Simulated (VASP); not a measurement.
# CoSi2 (C2/m) in VASP: single point with PBE

Aim: the single point of CoSi2 with PBE.

Program: VASP 6.6.1. These are calculated values, not measurements. Logs are shortened: lines on timing, memory, paths and dates and some standing lists are left out, and cuts for length are marked.

## 1. The cell of the first run

The typed cell holds 3 atoms: a = 3.868 Å, b = 3.868 Å, c = 3.783 Å, α = 59.22°, β = 120.78°, γ = 120.00°.

## 2. Single point, PBE

Contents of INCAR:

```
PREC     = Accurate       # precision mode
ENCUT    = 520            # plane-wave cutoff, eV
EDIFF    = 1E-7           # SCF threshold, eV
ISMEAR   = 0              # smearing method
SIGMA    = 0.1            # smearing width, eV
LREAL    = F              # projectors in reciprocal space
LASPH    = T              # aspherical terms in the spheres
NELM     = 60             # most SCF steps
ALGO     = Normal         # electronic algorithm
ISIF     = 2              # what is computed and relaxed
LWAVE    = F              # write WAVECAR
LCHARG   = F              # write CHGCAR
GGA      = PE             # functional
NBANDS   = 16             # bands
```

Contents of KPOINTS:

```
Automatic mesh
0
Gamma
  9 9 11
```

Contents of POSCAR:

```
CoSi2
1.0
    3.8679401848      0.0000001187     -0.0012612022
   -1.9339699896      3.3497345197      0.0012612022
   -1.9349546096      1.1171465647      3.0526415665
Co Si
1 2
Direct
    0.0000000000      0.0000000000      0.0000000000
    0.7469279190      0.2530720810      0.2403840396
    0.2530720810      0.7469279190      0.7596159604
```

Potentials or basis: VASP PAW PBE potentials, release 64 (Co, Si).

On the command line:

```
$ cat potpaw_PBE.64/Co/POTCAR potpaw_PBE.64/Si/POTCAR > POTCAR
$ mpirun -np 1 vasp_std > vasp.out
```

OUTCAR:

```text
PREC = Accurate
   ENCUT = 520
   EDIFF = 1E-7
   ISMEAR = 0
   LREAL = F
   LASPH = T
   NELM = 60
   ISIF = 2
   GGA = PE

 ion  position               nearest neighbor table
   1  0.000  0.000  0.000-   3 2.32   2 2.32   3 2.35   2 2.35   2 2.35   3 2.35   2 2.35   3 2.35

   2  0.747  0.253  0.240-   1 2.32   1 2.35   1 2.35   1 2.35   3 2.67   3 2.67   3 2.67   3 2.74
                             3 2.74   3 2.74
   3  0.253  0.747  0.760-   1 2.32   1 2.35   1 2.35   1 2.35   2 2.67   2 2.67   2 2.67   2 2.74
                             2 2.74   2 2.74

  LATTYP: Found a base centered monoclinic cell.
 ALAT       =     6.4977323300
 B/A-ratio  =     0.5952754275
 C/A-ratio  =     0.5821949236
 COS(beta)  =    -0.5551170064

  Lattice vectors:

 A1 = (   0.0009846200,   2.2325879550,  -3.0513803643)
 A2 = (  -1.9329855752,  -1.1171466834,  -3.0513803643)
 A3 = (  -1.9349546096,   1.1171465647,   3.0526415665)

Analysis of symmetry for initial positions (statically):
=====================================================================
 Subroutine PRICEL returns:
 Original cell was already a primitive cell.

 Routine SETGRP: Setting up the symmetry group for a
 base centered monoclinic supercell.

 Subroutine GETGRP returns: Found  4 space group operations
 (whereof  4 operations were pure point group operations)
 out of a pool of  4 trial point group operations.

The static configuration has the point symmetry C_2h.

Analysis of symmetry for dynamics (positions and initial velocities):
=====================================================================
 Subroutine PRICEL returns:
 Original cell was already a primitive cell.

 Routine SETGRP: Setting up the symmetry group for a
 base centered monoclinic supercell.

 Subroutine GETGRP returns: Found  4 space group operations
 (whereof  4 operations were pure point group operations)
 out of a pool of  4 trial point group operations.

The dynamic configuration has the point symmetry C_2h.

 Subroutine INISYM returns: Found  4 space group operations
 (whereof  4 operations are pure point group operations),
 and found     1 'primitive' translations

----------------------------------------------------------------------------------------

                                     Primitive cell

  volume of cell :      39.5409

  direct lattice vectors                    reciprocal lattice vectors
     3.867940185  0.000000119 -0.001261202     0.258571167  0.149244977  0.109280749
    -1.933969990  3.349734520  0.001261202    -0.000035642  0.298551688 -0.109280749
    -1.934954610  1.117146565  3.052641567     0.000106844 -0.000061686  0.327675434

  length of vectors
     3.867940390  3.867940390  3.782946778     0.317923566  0.317923566  0.327675457

  position of ions in fractional coordinates (direct lattice)
     0.000000000  0.000000000  0.000000000
     0.746927919  0.253072081  0.240384040
     0.253072081  0.746927919  0.759615960

  ion indices of the primitive-cell ions
   primitive index   ion index
                 1           1
                 2           2
                 3           3

----------------------------------------------------------------------------------------

 KPOINTS: Automatic mesh

Automatic generation of k-mesh.
 Grid dimensions read from file:
 generate k-points for:    9    9   11

 Generating k-lattice:

  Cartesian coordinates                     Fractional coordinates (reciprocal lattice)
     0.028730130  0.016582775  0.012142305     0.111111111  0.000000000  0.000000000
    -0.000003960  0.033172410 -0.012142305    -0.000000000  0.111111111  0.000000000
     0.000009713 -0.000005608  0.029788676    -0.000000000  0.000000000  0.090909091

  Length of vectors
     0.035324841  0.035324841  0.029788678

  Shift w.r.t. Gamma in fractional coordinates (k-lattice)
     0.000000000  0.000000000  0.000000000

 Subroutine IBZKPT returns following result:
 ===========================================

 Found    250 irreducible k-points:

 Following reciprocal coordinates:
            Coordinates               Weight
  0.000000  0.000000  0.000000      1.000000
  0.111111  0.000000  0.000000      4.000000
  0.222222 -0.000000  0.000000      4.000000
  0.333333  0.000000 -0.000000      4.000000
  0.444444 -0.000000  0.000000      4.000000
  0.111111  0.111111  0.000000      2.000000
[... 16 lines left out ...]
 -0.333333  0.333333 -0.000000      2.000000
  0.444444  0.444444  0.000000      2.000000
 [... further k-points ...]
   k-points           NKPTS =    250   k-points in BZ     NKDIM =    250   number of bands    NBANDS=     16
   number of dos      NEDOS =    301   number of ions     NIONS =      3
   total plane-waves  NPLWV =  25200
   dimension x,y,z NGX =    30 NGY =   30 NGZ =   28
   dimension x,y,z NGXF=    60 NGYF=   60 NGZF=   56
   ions per type =               1   2
   NGX,Y,Z   is equivalent  to a cutoff of  12.89, 12.89, 12.30 a.u.
   NGXF,Y,Z  is equivalent  to a cutoff of  25.79, 25.79, 24.61 a.u.
 SYSTEM =  unknown system
   PREC   = accura    normal or accurate (medium, high low for compatibility)
   ISTART =      0    job   : 0-new  1-cont  2-samecut
   ICHARG =      2    charge: 1-file 2-atom 10-const
   ISPIN  =      1    spin polarized calculation?
   LNONCOLLINEAR =      F non collinear calculations
   LSORBIT =      F    spin-orbit coupling
   LASPH  =      T    aspherical Exc in radial PAW
   ENCUT  =  520.0 eV  38.22 Ry    6.18 a.u.   7.19  7.19  7.03*2*pi/ulx,y,z
   NELM   =     60;   NELMIN=  2; NELMDL= -5     # of ELM steps
   EDIFF  = 0.1E-06   stopping-criterion for ELM
   LREAL  =      F    real-space projection
   EDIFFG = 0.1E-05   stopping-criterion for IOM
   NSW    =      0    number of steps for IOM
   IBRION =     -1    ionic relax: 0-MD 1-quasi-New 2-CG
   NFREE  =      0    steps in history (QN), initial steepest desc. (CG)
   ISIF   =      2    stress and relaxation
   ISYM   =      2    0-nonsym 1-usesym 2-fastsym
   POTIM  = 0.5000    time-step for ionic-motion
   TEBEG  =    0.0;   TEEND  =   0.0 temperature during run
   PSTRESS=    0.0 pullay stress
   NELECT =      17.0000    total number of electrons
   NUPDOWN=      -1.0000    fix difference up-down
   EMIN   =  10.00;   EMAX   =-10.00  energy-range for DOS
   EFERMI =   0.00;   METHOD = LEGACY
   ISMEAR =     0;   SIGMA  =   0.10  broadening in eV -4-tet -1-fermi 0-gaus
   EFERMI_NEDOS =   21; number of points for ismear=-14 and -15
   IALGO  =     38    algorithm
   IMIX   =      4    mixing-type and parameters
     AMIX     =   0.40;   BMIX     =  1.00
     AMIX_MAG =   1.60;   BMIX_MAG =  1.00
  volume/ion in A,a.u.               =      13.18        88.94
  Fermi-wavevector in a.u.,A,eV,Ry     =   1.235594  2.334934 20.771906  1.526692
  Thomas-Fermi vector in A             =   2.370237
   LORBIT       =      0    0 simple, 1 ext, 2 COOP (PROOUT), +10 PAW based schemes
   GGA     = PE    functional components
   LHFCALC =     F    Hartree Fock is set to
   AEXX    =    0.0000 exact exchange contribution
   IVDW    =     0    specifies the selected vdW correction
   LEPSILON=     F    determine dielectric tensor
   LRPA    =     F    only Hartree local field effects (RPA)
 non-spin polarized calculation
 Gauss-broadening in eV      SIGMA  =   0.10
  energy-cutoff  :      520.00
  volume of cell :       39.54
 maximum number of plane-waves:      1082
 NGX is ok and might be reduce to    30
   NGX = 15   NGY = 15   NGZ = 15

 number of electron      17.0000002 magnetization

 Free energy of the ion-electron system (eV)
  ---------------------------------------------------
  ext. energy  EPLUGINS =         0.00000000
  ---------------------------------------------------
  free energy    TOTEN  =       -19.26220614 eV

  energy without entropy =      -19.25576805  energy(sigma->0) =      -19.25898709

 E-fermi :   9.6922     XC(G=0): -11.6147

 val. band max:        9.6864408690   @ k =  -0.2222   0.2222   0.0000
 cond. band min:       9.6946405040   @ k =  -0.4444   0.0000   0.0909
 fundamental gap:      0.0081996350
 Fermi energy:         9.6922155288

 k-point     1 :       0.0000    0.0000    0.0000
  band No.  band energies     occupation
      1      -3.1954      2.00000
      2       5.7009      2.00000
      3       5.7050      2.00000
      4       5.8845      2.00000
      5       7.8985      2.00000
      6       7.9008      2.00000
[... 8 lines left out ...]
     15      15.3780      0.00000
     16      15.3986      0.00000

 k-point     2 :       0.1111    0.0000    0.0000
  band No.  band energies     occupation
      1      -3.0147      2.00000
      2       5.2416      2.00000
      3       5.7712      2.00000
      4       5.9284      2.00000
      5       7.8461      2.00000
      6       7.8536      2.00000
[... 8 lines left out ...]
     15      14.9233      0.00000
     16      15.1518      0.00000

 k-point     3 :       0.2222   -0.0000    0.0000
  band No.  band energies     occupation
      1      -2.4785      2.00000
      2       4.0770      2.00000
      3       5.9532      2.00000
      4       6.0748      2.00000
      5       7.7526      2.00000
      6       7.7879      2.00000
[... 8 lines left out ...]
     15      16.0767      0.00000
     16      16.7147      0.00000

 k-point     4 :       0.3333    0.0000   -0.0000
  band No.  band energies     occupation
      1      -1.6059      2.00000
      2       2.5840      2.00000
      3       6.1593      2.00000
      4       6.2211      2.00000
      5       7.7837      2.00000
      6       7.8545      2.00000
[... 8 lines left out ...]
     15      17.6327      0.00000
     16      18.4605      0.00000
[... 324 lines left out ...]
 k-point    22 :      -0.4444    0.3333    0.0000
  band No.  band energies     occupation
      1      -0.2430      2.00000
      2       3.1474      2.00000
      3       4.2010      2.00000
      4       5.8715      2.00000
      5       6.2120      2.00000
      6       7.8972      2.00000
[... 8 lines left out ...]
     15      19.8074      0.00000
     16      22.0485      0.00000

 k-point    23 :      -0.3333    0.3333   -0.0000
  band No.  band energies     occupation
      1      -1.0612      2.00000
      2       3.7764      2.00000
      3       5.1355      2.00000
      4       5.8206      2.00000
      5       6.0667      2.00000
      6       8.2930      2.00000
[... 8 lines left out ...]
     15      18.1370      0.00000
     16      20.7901      0.00000

 k-point    24 :       0.4444    0.4444    0.0000
  band No.  band energies     occupation
      1       0.8573      2.00000
      2       2.8022      2.00000
      3       2.9659      2.00000
      4       5.8455      2.00000
      5       6.3629      2.00000
      6       7.7525      2.00000
[... 8 lines left out ...]
     15      20.4423      0.00000
     16      21.1584      0.00000

 [... further k-points ...]

------------------------ aborting loop because EDIFF is reached ----------------------------------------

  FORCE on cell =-STRESS in cart. coord.  units (eV):
  Direction    XX          YY          ZZ          XY          YZ          ZX
  --------------------------------------------------------------------------------------
  -------------------------------------------------------------------------------------
  Total       -1.6703628     -1.6842170     -0.0351831     -0.0119980      0.0006507     -0.0011271
  in kB      -67.6823046    -68.2436675     -1.4256021     -0.4861546      0.0263673     -0.0456694
  external PRESSURE =     -45.7838581 kB  Pullay stress =       0.0000000 kB

 VOLUME and BASIS-vectors are now :
 -----------------------------------------------------------------------------
  energy-cutoff  :      520.00
  volume of cell :       39.54
      direct lattice vectors                 reciprocal lattice vectors
     3.867940185  0.000000119 -0.001261202     0.258571167  0.149244977  0.109280749
    -1.933969990  3.349734520  0.001261202    -0.000035642  0.298551688 -0.109280749
    -1.934954610  1.117146565  3.052641567     0.000106844 -0.000061686  0.327675434

 POSITION                                       TOTAL-FORCE (eV/Angst)
 -----------------------------------------------------------------------------------
      0.00000      0.00000      0.00000        -0.000000      0.000000      0.000000
      1.93451      1.11627      0.73318         0.000117     -0.000067     -0.001354
     -1.93549      3.35061      2.31946        -0.000117      0.000067      0.001354
 -----------------------------------------------------------------------------------
    total drift:                               -0.000000     -0.000000      0.000000

  FREE ENERGIE OF THE ION-ELECTRON SYSTEM (eV)
  ---------------------------------------------------
  free  energy   TOTEN  =       -19.2622061385 eV

  energy  without entropy=      -19.2557680507  energy(sigma->0) =      -19.25898709
```

Run time: 4.3 min. Hardware: 1 thread of Intel Xeon 8259CL, shared host; peak memory 0.29 GiB.

What came out:

- Free energy: -19.2622 eV
- Pressure: -4.6 GPa
- Band gap on the k mesh: zero (an odd number of electrons rules out a gap without spin polarisation)

Caveat: the cell stands under tension; the run has no spin polarisation. Spin polarisation is off, so any magnetic state and its effect on volume and gap are missing.
